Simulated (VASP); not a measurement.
Input of a VASP 6.6.1 run:

File INCAR:

```
PREC = Accurate
ENCUT = 700
EDIFF = 1E-7
ISMEAR = 0
SIGMA = 0.1
LREAL = F
LASPH = T
NELM = 120
ALGO = Normal
ISIF = 3
LWAVE = F
LCHARG = F
GGA = PE
IBRION = 2
NSW = 90
EDIFFG = -0.04
GGA_COMPAT = F
NELMIN = 4
```

File KPOINTS:

```
Automatic mesh
0
Gamma
  6 6 4
```

POSCAR

```
PtF2
1.0
    1.7976173800     -2.4112845000      0.0000000000
    1.7976173800      2.4112845000      0.0000000000
    0.0000000000      0.0000000000      4.6893492800
Pt F
1 2
Direct
    0.5000000000      0.5000000000      0.2797485900
    0.7418291300      0.7418291300      0.6007451100
    0.2581708700      0.2581708700      0.6007451100
```

Potentials or basis: VASP PAW PBE potentials, release 64 (Pt_sv_GW, F).

Launch:

```sh
$ cat potpaw_PBE.64/Pt_sv_GW/POTCAR potpaw_PBE.64/F/POTCAR > POTCAR
$ mpirun -np 1 vasp_std > vasp.out
```

Task: Estimate the relaxed cell.

Result: a = 3.840 Å, b = 3.840 Å, c = 3.172 Å, α = 90.00°, β = 90.00°, γ = 99.45°.

Task: What does it give for the relaxed volume?

Result: 15.38 Å³/atom.

Step by step:
```tsv
step	energy change (eV)	largest force (eV/Å)	pressure (GPa)	volume (Å³)
1	0.0000	11.4375	57.54	40.65
2	0.4753	0.9804	-10.01	74.76
3	0.2057	0.6909	-9.72	70.50
4	-0.0449	0.4307	-9.71	66.92
5	-1.4800	1.9190	-8.67	52.91
6	-2.1710	2.3579	-0.37	46.57
7	-2.1302	1.7662	11.15	43.56
8	-2.2051	2.2495	2.65	45.54
9	-2.2083	2.1922	3.74	45.23
10	-2.7975	1.6840	-4.36	48.01
11	-3.0137	2.2699	-6.50	49.87
12	-3.2632	1.9879	-7.21	53.26
13	-3.7168	1.4504	-4.01	53.12
14	-3.8204	2.0405	-1.31	52.91
15	-4.0546	1.8172	-4.26	52.55
16	-4.6197	1.8073	-11.73	51.18
17	-4.8946	1.4223	-21.04	47.08
18	-4.9071	2.1924	-16.53	49.41
19	-5.0547	2.2111	-15.87	48.70
20	-5.4220	1.9194	-12.20	46.55
21	-5.3735	1.2087	7.03	42.14
22	-5.5658	1.2678	-6.20	44.68
23	-5.5717	0.8341	-3.72	44.08
24	-5.6590	0.8538	-2.41	43.99
25	-5.8580	0.8972	0.68	43.70
26	-6.0014	0.9079	4.37	42.91
27	-6.0276	0.3522	1.20	43.58
28	-6.0300	0.1522	0.00	43.87
29	-6.0379	0.0773	0.39	43.97
30	-6.0486	0.4417	1.70	44.25
31	-6.0553	0.3651	1.22	44.57
32	-6.0666	0.1460	-0.26	45.53
33	-6.0675	0.1056	-0.79	45.90
34	-6.0699	0.0336	0.03	45.92
35	-6.0701	0.0689	0.31	45.92
36	-6.0710	0.0437	0.17	46.02
37	-6.0715	0.0133	0.00	46.15
```

Caveat: a cell axis changed by over 15 % at a fixed basis, so the end point is rough.

Cost: the PBE cell relaxation behind this (3 atoms in its input) needed 17 min on one MPI rank of Intel Xeon Platinum 8488C (Sapphire Rapids). The host was shared with other jobs.
